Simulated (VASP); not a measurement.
Input of a VASP 6.6.1 run:

The input INCAR:

```
PREC = Accurate
ENCUT = 600
EDIFF = 1E-6
ISMEAR = -1
SIGMA = 0.05
LREAL = F
LASPH = T
NELM = 60
ALGO = Normal
ISIF = 3
LWAVE = F
LCHARG = F
GGA = B5
ALDAX = 1.0
AGGAX = 1.0
AGGAC = 1.0
ALDAC = 0.0
IBRION = 2
NSW = 60
EDIFFG = -0.01
```

File KPOINTS:

```
regular mesh
0
Gamma
  12 12 12
```

POSCAR

```
Si2W
1.0
   -1.6069000000      1.6069000000      3.9149500000
    1.6069000000     -1.6069000000      3.9149500000
    1.6069000000      1.6069000000     -3.9149500000
W Si
1 2
Direct
    0.0000000000      0.0000000000      0.0000000000
    0.6653000000      0.6653000000      0.0000000000
    0.3347000000      0.3347000000      0.0000000000
```

Potentials or basis: VASP PAW PBE potentials, release 64 (W_sv, Si).

Run with:

```sh
$ cat potpaw_PBE.64/W_sv/POTCAR potpaw_PBE.64/Si/POTCAR > POTCAR
$ mpirun -np 1 vasp_std > vasp.out
```

Problem. Estimate the band gap on the k mesh.

Solution. Zero (bands 11 and 12 overlap by 1.11 eV).

Problem. What does it give for the relaxed cell?

Solution. a = 4.611 Å, b = 4.611 Å, c = 4.611 Å, α = 138.19°, β = 138.19°, γ = 60.61°.

Problem. What does it give for the space group after relaxing (to 0.1 Å)?

Solution. I4/mmm (No. 139).

Problem. What does it give for the relaxed volume?

Solution. 14.37 Å³/atom.

Final structure:
```yaml
crystal:
  lattice:
    - [-1.64515, 1.64515, 3.98071]
    - [1.64515, -1.64515, 3.98071]
    - [1.64515, 1.64515, -3.98071]
  atoms:
    - { symbol: W, position: [0.00000, 0.00000, 0.00000] }
    - { symbol: Si, position: [0.66414, 0.66414, 0.00000] }
    - { symbol: Si, position: [0.33586, 0.33586, 0.00000] }
```

Caveat: the PAW data sets were made with another functional, which shifts forces and pressure a little; spin-orbit coupling is left out, which moves the levels of the heavy elements. Zero-point motion and thermal expansion aren't in these numbers.

Cost: the BLYP cell relaxation behind this (3 atoms in its input) needed 17 min on one MPI rank of AMD EPYC 7R43 (Zen 3). The host was shared with other jobs, which can slow a run.
